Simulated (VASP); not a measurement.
# CsI (Fm-3m) in VASP: settings compared

Aim: see how the results for CsI move with the level of theory and the settings. Levels: PBE, LDA. Tasks: single point.

Program: VASP 6.6.1. These are calculated values, not measurements. Logs are shortened: lines on timing, memory, paths and dates and some standing lists are left out, and cuts for length are marked.

## 1. The cell of the first run

Symmetry: Fm-3m, No. 225, cubic system. Conventional cell: a = 7.810 Å, b = 7.810 Å, c = 7.810 Å, α = 90.00°, β = 90.00°, γ = 90.00°. Cs (site symmetry m-3m) has 6 I at 3.91 Å within 5.1 Å. I (site symmetry m-3m) has 6 Cs at 3.91 Å within 5.1 Å.

## 2. Single point, PBE

Input file INCAR:

```
ALGO = Normal
EDIFF = 1E-6
ENCUT = 500
GGA = PE
GGA_COMPAT = False
ISIF = 2
ISMEAR = 0
LASPH = True
LCHARG = False
LREAL = False
LWAVE = False
NBANDS = 15
NELM = 120
PREC = Accurate
SIGMA = 0.01
```

Input file KPOINTS:

```
k-points
0
Gamma
  4 4 4
```

Input file POSCAR:

```
CsI
1.0
    0.0000000000      3.9050812520      3.9050812520
    3.9050812520      0.0000000000      3.9050812520
    3.9050812520      3.9050812520      0.0000000000
Cs I
1 1
Direct
    0.0000000000      0.0000000000      0.0000000000
    0.5000000000      0.5000000000      0.5000000000
```

Potentials or basis: VASP PAW PBE potentials, release 64 (Cs_sv, I).

Started as:

```
$ cat potpaw_PBE.64/Cs_sv/POTCAR potpaw_PBE.64/I/POTCAR > POTCAR
$ mpirun -np 1 vasp_std > vasp.out
```

OUTCAR:

```text
EDIFF = 1E-6
   ENCUT = 500
   GGA = PE
   ISIF = 2
   ISMEAR = 0
   LASPH = True
   LREAL = False
   NELM = 120
   PREC = Accurate

 ion  position               nearest neighbor table
   1  0.000  0.000  0.000-
   2  0.500  0.500  0.500-

  LATTYP: Found a face centered cubic cell.
 ALAT       =     7.8101625040

  Lattice vectors:

 A1 = (   0.0000000000,   3.9050812520,   3.9050812520)
 A2 = (   3.9050812520,   0.0000000000,   3.9050812520)
 A3 = (   3.9050812520,   3.9050812520,   0.0000000000)

Analysis of symmetry for initial positions (statically):
=====================================================================
 Subroutine PRICEL returns:
 Original cell was already a primitive cell.

 Routine SETGRP: Setting up the symmetry group for a
 face centered cubic supercell.

 Subroutine GETGRP returns: Found 48 space group operations
 (whereof 48 operations were pure point group operations)
 out of a pool of 48 trial point group operations.

The static configuration has the point symmetry O_h .

Analysis of symmetry for dynamics (positions and initial velocities):
=====================================================================
 Subroutine PRICEL returns:
 Original cell was already a primitive cell.

 Routine SETGRP: Setting up the symmetry group for a
 face centered cubic supercell.

 Subroutine GETGRP returns: Found 48 space group operations
 (whereof 48 operations were pure point group operations)
 out of a pool of 48 trial point group operations.

The dynamic configuration has the point symmetry O_h .

 Subroutine INISYM returns: Found 48 space group operations
 (whereof 48 operations are pure point group operations),
 and found     1 'primitive' translations

----------------------------------------------------------------------------------------

                                     Primitive cell

  volume of cell :     119.1023

  direct lattice vectors                    reciprocal lattice vectors
     0.000000000  3.905081252  3.905081252    -0.128038309  0.128038309  0.128038309
     3.905081252  0.000000000  3.905081252     0.128038309 -0.128038309  0.128038309
     3.905081252  3.905081252  0.000000000     0.128038309  0.128038309 -0.128038309

  length of vectors
     5.522618869  5.522618869  5.522618869     0.221768856  0.221768856  0.221768856

  position of ions in fractional coordinates (direct lattice)
     0.000000000  0.000000000  0.000000000
     0.500000000  0.500000000  0.500000000

  ion indices of the primitive-cell ions
   primitive index   ion index
                 1           1
                 2           2

----------------------------------------------------------------------------------------

 KPOINTS: k-points

Automatic generation of k-mesh.
 Grid dimensions read from file:
 generate k-points for:    4    4    4

 Generating k-lattice:

  Cartesian coordinates                     Fractional coordinates (reciprocal lattice)
    -0.032009577  0.032009577  0.032009577     0.250000000  0.000000000  0.000000000
     0.032009577 -0.032009577  0.032009577     0.000000000  0.250000000  0.000000000
     0.032009577  0.032009577 -0.032009577     0.000000000  0.000000000  0.250000000

  Length of vectors
     0.055442214  0.055442214  0.055442214

  Shift w.r.t. Gamma in fractional coordinates (k-lattice)
     0.000000000  0.000000000  0.000000000

 Subroutine IBZKPT returns following result:
 ===========================================

 Found      8 irreducible k-points:

 Following reciprocal coordinates:
            Coordinates               Weight
  0.000000  0.000000  0.000000      1.000000
  0.250000  0.000000  0.000000      8.000000
  0.500000  0.000000  0.000000      4.000000
  0.250000  0.250000  0.000000      6.000000
  0.500000  0.250000  0.000000     24.000000
 -0.250000  0.250000  0.000000     12.000000
  0.500000  0.500000  0.000000      3.000000
 -0.250000  0.500000  0.250000      6.000000
   k-points           NKPTS =      8   k-points in BZ     NKDIM =      8   number of bands    NBANDS=     15
   number of dos      NEDOS =    301   number of ions     NIONS =      2
   total plane-waves  NPLWV =  64000
   dimension x,y,z NGX =    40 NGY =   40 NGZ =   40
   dimension x,y,z NGXF=    80 NGYF=   80 NGZF=   80
   ions per type =               1   1
   NGX,Y,Z   is equivalent  to a cutoff of  12.04, 12.04, 12.04 a.u.
   NGXF,Y,Z  is equivalent  to a cutoff of  24.08, 24.08, 24.08 a.u.
 SYSTEM =  unknown system
   PREC   = accura    normal or accurate (medium, high low for compatibility)
   ISTART =      0    job   : 0-new  1-cont  2-samecut
   ICHARG =      2    charge: 1-file 2-atom 10-const
   ISPIN  =      1    spin polarized calculation?
   LNONCOLLINEAR =      F non collinear calculations
   LSORBIT =      F    spin-orbit coupling
   LASPH  =      T    aspherical Exc in radial PAW
   ENCUT  =  500.0 eV  36.75 Ry    6.06 a.u.  10.07 10.07 10.07*2*pi/ulx,y,z
   NELM   =    120;   NELMIN=  2; NELMDL= -5     # of ELM steps
   EDIFF  = 0.1E-05   stopping-criterion for ELM
   LREAL  =      F    real-space projection
   EDIFFG = 0.1E-04   stopping-criterion for IOM
   NSW    =      0    number of steps for IOM
   IBRION =     -1    ionic relax: 0-MD 1-quasi-New 2-CG
   NFREE  =      0    steps in history (QN), initial steepest desc. (CG)
   ISIF   =      2    stress and relaxation
   ISYM   =      2    0-nonsym 1-usesym 2-fastsym
   POTIM  = 0.5000    time-step for ionic-motion
   TEBEG  =    0.0;   TEEND  =   0.0 temperature during run
   PSTRESS=    0.0 pullay stress
   NELECT =      16.0000    total number of electrons
   NUPDOWN=      -1.0000    fix difference up-down
   EMIN   =  10.00;   EMAX   =-10.00  energy-range for DOS
   EFERMI =   0.00;   METHOD = LEGACY
   ISMEAR =     0;   SIGMA  =   0.01  broadening in eV -4-tet -1-fermi 0-gaus
   EFERMI_NEDOS =   21; number of points for ismear=-14 and -15
   IALGO  =     38    algorithm
   IMIX   =      4    mixing-type and parameters
     AMIX     =   0.40;   BMIX     =  1.00
     AMIX_MAG =   1.60;   BMIX_MAG =  1.00
  volume/ion in A,a.u.               =      59.55       401.87
  Fermi-wavevector in a.u.,A,eV,Ry     =   0.838445  1.584432  9.564767  0.702991
  Thomas-Fermi vector in A             =   1.952501
   LORBIT       =      0    0 simple, 1 ext, 2 COOP (PROOUT), +10 PAW based schemes
   GGA     = PE    functional components
   LHFCALC =     F    Hartree Fock is set to
   AEXX    =    0.0000 exact exchange contribution
   IVDW    =     0    specifies the selected vdW correction
   LEPSILON=     F    determine dielectric tensor
   LRPA    =     F    only Hartree local field effects (RPA)
 non-spin polarized calculation
 Gauss-broadening in eV      SIGMA  =   0.01
  energy-cutoff  :      500.00
  volume of cell :      119.10
 maximum number of plane-waves:      3042
   NGX = 21   NGY = 21   NGZ = 21

 number of electron      15.9999997 magnetization

 Free energy of the ion-electron system (eV)
  ---------------------------------------------------
  ext. energy  EPLUGINS =         0.00000000
  ---------------------------------------------------
  free energy    TOTEN  =        -5.50616968 eV

  energy without entropy =       -5.50616968  energy(sigma->0) =       -5.50616968

 E-fermi :  -0.6610     XC(G=0):  -6.7252

 val. band max:       -0.7529938873   @ k =   0.0000   0.0000   0.0000
 cond. band min:       3.1421857827   @ k =   0.0000   0.0000   0.0000
 fundamental gap:      3.8951796700
 Fermi energy:        -0.6609510783

 k-point     1 :       0.0000    0.0000    0.0000
  band No.  band energies     occupation
      1     -20.7146      2.00000
      2     -10.9407      2.00000
      3      -7.5115      2.00000
      4      -7.5115      2.00000
      5      -7.5115      2.00000
      6      -0.7530      2.00000
      7      -0.7530      2.00000
      8      -0.7530      2.00000
      9       3.1422      0.00000
     10       4.9131      0.00000
     11       4.9131      0.00000
     12       4.9131      0.00000
     13       5.4618      0.00000
     14       5.4618      0.00000
     15       8.0726      0.00000

 k-point     2 :       0.2500    0.0000    0.0000
  band No.  band energies     occupation
      1     -20.7109      2.00000
      2     -10.9601      2.00000
      3      -7.5132      2.00000
      4      -7.5132      2.00000
      5      -7.4906      2.00000
      6      -1.1862      2.00000
      7      -0.9253      2.00000
      8      -0.9253      2.00000
      9       4.1817      0.00000
     10       4.9595      0.00000
     11       5.4758      0.00000
     12       5.4758      0.00000
     13       6.2496      0.00000
     14       6.2496      0.00000
     15       9.0717      0.00000

 k-point     3 :       0.5000    0.0000    0.0000
  band No.  band energies     occupation
      1     -20.7073      2.00000
      2     -10.9793      2.00000
      3      -7.5149      2.00000
      4      -7.5149      2.00000
      5      -7.4699      2.00000
      6      -1.5232      2.00000
      7      -1.0810      2.00000
      8      -1.0810      2.00000
      9       5.1091      0.00000
     10       5.5834      0.00000
     11       6.5922      0.00000
     12       6.5922      0.00000
     13       7.4727      0.00000
     14       7.4727      0.00000
     15       8.0461      0.00000
[... 55 lines left out ...]
 k-point     7 :       0.5000    0.5000    0.0000
  band No.  band energies     occupation
      1     -20.7052      2.00000
      2     -10.9103      2.00000
      3      -7.6691      2.00000
      4      -7.5749      2.00000
      5      -7.5749      2.00000
      6      -1.0479      2.00000
      7      -0.8507      2.00000
      8      -0.8507      2.00000
      9       3.7305      0.00000
     10       5.1133      0.00000
     11       6.2231      0.00000
     12       6.5864      0.00000
     13       7.1232      0.00000
     14       7.5550      0.00000
     15       7.5550      0.00000

 k-point     8 :      -0.2500    0.5000    0.2500
  band No.  band energies     occupation
      1     -20.7051      2.00000
      2     -10.9309      2.00000
      3      -7.6220      2.00000
      4      -7.6220      2.00000
      5      -7.4936      2.00000
      6      -1.1713      2.00000
      7      -0.9744      2.00000
      8      -0.9744      2.00000
      9       4.9522      0.00000
     10       4.9522      0.00000
     11       5.9268      0.00000
     12       6.0375      0.00000
     13       7.5802      0.00000
     14       7.8897      0.00000
     15       8.1957      0.00000

------------------------ aborting loop because EDIFF is reached ----------------------------------------

  FORCE on cell =-STRESS in cart. coord.  units (eV):
  Direction    XX          YY          ZZ          XY          YZ          ZX
  --------------------------------------------------------------------------------------
  -------------------------------------------------------------------------------------
  Total        0.1276113      0.1276113      0.1276113      0.0000000      0.0000000     -0.0000000
  in kB        1.7166407      1.7166407      1.7166407      0.0000000      0.0000000     -0.0000000
  external PRESSURE =       1.7166407 kB  Pullay stress =       0.0000000 kB

 VOLUME and BASIS-vectors are now :
 -----------------------------------------------------------------------------
  energy-cutoff  :      500.00
  volume of cell :      119.10
      direct lattice vectors                 reciprocal lattice vectors
     0.000000000  3.905081252  3.905081252    -0.128038309  0.128038309  0.128038309
     3.905081252  0.000000000  3.905081252     0.128038309 -0.128038309  0.128038309
     3.905081252  3.905081252  0.000000000     0.128038309  0.128038309 -0.128038309

 POSITION                                       TOTAL-FORCE (eV/Angst)
 -----------------------------------------------------------------------------------
      0.00000      0.00000      0.00000         0.000000      0.000000      0.000000
      3.90508      3.90508      3.90508         0.000000     -0.000000      0.000000
 -----------------------------------------------------------------------------------
    total drift:                                0.000000     -0.000000     -0.000000

  FREE ENERGIE OF THE ION-ELECTRON SYSTEM (eV)
  ---------------------------------------------------
  free  energy   TOTEN  =        -5.5061696790 eV

  energy  without entropy=       -5.5061696790  energy(sigma->0) =       -5.50616968
```

Run time: 14 s. Hardware: 1 thread of Intel Xeon Platinum 8488C (Sapphire Rapids), shared host; peak memory 0.23 GiB.

What came out:

```yaml
Free_energy: -5.5062 eV
Pressure: 0.2 GPa
Band_gap_on_the_k_mesh: 3.90 eV
```

Levels at points of the mesh, in eV from the valence-band top:
| k point | band 6 | band 7 | band 8 | band 9 | band 10 | band 11 |
| --- | --- | --- | --- | --- | --- | --- |
| (0.00, 0.00, 0.00) | 0.00 | 0.00 | 0.00 | 3.90 | 5.67 | 5.67 |
| (0.50, 0.00, 0.00) | -0.77 | -0.33 | -0.33 | 5.86 | 6.34 | 7.35 |
| (0.50, 0.50, 0.00) | -0.29 | -0.10 | -0.10 | 4.48 | 5.87 | 6.98 |

Caveat: spin-orbit coupling is left out, which moves the levels of the heavy elements.

(Continued in part 2 of 3.)
